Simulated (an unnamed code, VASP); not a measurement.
Si3As in VASP and in the unnamed code

```
Si As
1.0
     3.64165    2.10251    2.97313
    -3.64165    2.10251    2.97313
     0.00000   -4.20502    2.97313
Si As
6 2
Cartesian
  1.8212 -1.0515 5.2031
  0.0000 2.1030 5.2031
  -1.8212 -1.0515 5.2031
  -1.8212 1.0515 3.7163
  1.8212 1.0515 3.7163
  0.0000 -2.1030 3.7163
  0.0000 0.0000 2.2309
  0.0000 0.0000 6.6885
```

Alike in both runs: task relaxation of cell and atoms; functional PBE; k mesh 8 × 8 × 8; occupations gaussian, width 0.1 eV; no spin polarisation.

|  | VASP | unnamed code |
| --- | --- | --- |
| version | VASP 6.6.1 | unnamed code |
| potentials or method | VASP PAW PBE potentials, release 64 (Si, As) | scalar-relativistic, plane waves, PAW |
| plane-wave cutoff (eV) | 600 | 420 |
| valence electrons in the cell | 34 | 54 |

```csv
,VASP,unnamed code,unnamed code less VASP
"gap on the k mesh at the Fermi level, each at its own relaxed structure (eV)",none,none,-
relaxed volume (Å³/atom),17.12,17.09,-0.037
relaxed length of the cell vector where the two differ most in proportion (Å),5.155,5.151,-0.0037
```

A gap of «none» marks a metal or a gap that the smearing closes. VASP's potentials hold 34 valence electrons a cell and the unnamed code's 54, so a difference there can come from the potentials and not from the codes.

Time and hardware:

- unnamed code: 52 s of wall time on 1 thread of an Intel Xeon 6975P-C (Granite Rapids), started by `dft run input.yaml --threads 1 --pin off --max-ram 2560MiB --backend cpu --events-out ev --progress --plain --runs-dir out`.

Each run was timed once on a host shared with other jobs, which can slow it. The unnamed code's time covers its whole relaxation, of 3 steps. The unnamed code was a development build. These times show the scale of the cost.
